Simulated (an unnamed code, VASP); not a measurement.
InSe: VASP beside the unnamed code

```xyz
4
Lattice="5.8650 -2.0683 0.0000 5.8650 2.0683 0.0000 -1.7346 0.0000 4.8029" Properties=species:S:1:pos:R:3 pbc="T T T"
In   10.3373    0.0000    0.2250
In   -0.3420    0.0000    4.5780
Se    6.5923    0.0000    3.2130
Se    3.4031    0.0000    1.5900
```

Change from the starting cell: volume scaled by 1.02.

Alike in both runs: task single point; functional PBE; k mesh 7 × 7 × 6; occupations fermi-dirac, width 0.05 eV; no spin polarisation.

|  | VASP | unnamed code |
| --- | --- | --- |
| version | VASP 6.6.1 | unnamed code |
| potentials or method | VASP PAW PBE potentials, release 64 (In_d, Se), cutoff 520 eV | all-electron LAPW, scalar-relativistic |

The unnamed code gave:

| Item | Value |
| --- | --- |
| gap on the k mesh at the Fermi level (eV) | 1.11 |
| least direct gap on the mesh (eV) | 1.17 |
| pressure (GPa) | 0.5 |
| traceless stress, the component that is largest in VASP (GPa) | -0.19 |
| rms of the force components (eV/Å) | 0.039 |

**Question.** What did VASP give for the same quantities?

**Answer.** gap on the k mesh at the Fermi level (eV): 1.10; least direct gap on the mesh (eV): 1.16; pressure (GPa): 0.6; traceless stress, the component that is largest in VASP (GPa): -0.20; rms of the force components (eV/Å): 0.042.

Atom by atom the forces differ by 0.007 eV/Å (rms over components). The unnamed code ran all-electron here, and VASP with PAW potentials.

Cost of the runs:

- unnamed code: 26 s of wall time on 2 threads of an Intel Xeon 6975P-C (Granite Rapids), started by `dft run input.yaml --threads 2 --pin off --max-ram 6144MiB --backend cpu --events-out ev --progress --plain --runs-dir out`.

Each time is that of a single run on a shared host, so it is rough. A run may also have computed things that aren't shown. The unnamed code was a development build. These times show the scale of the cost.
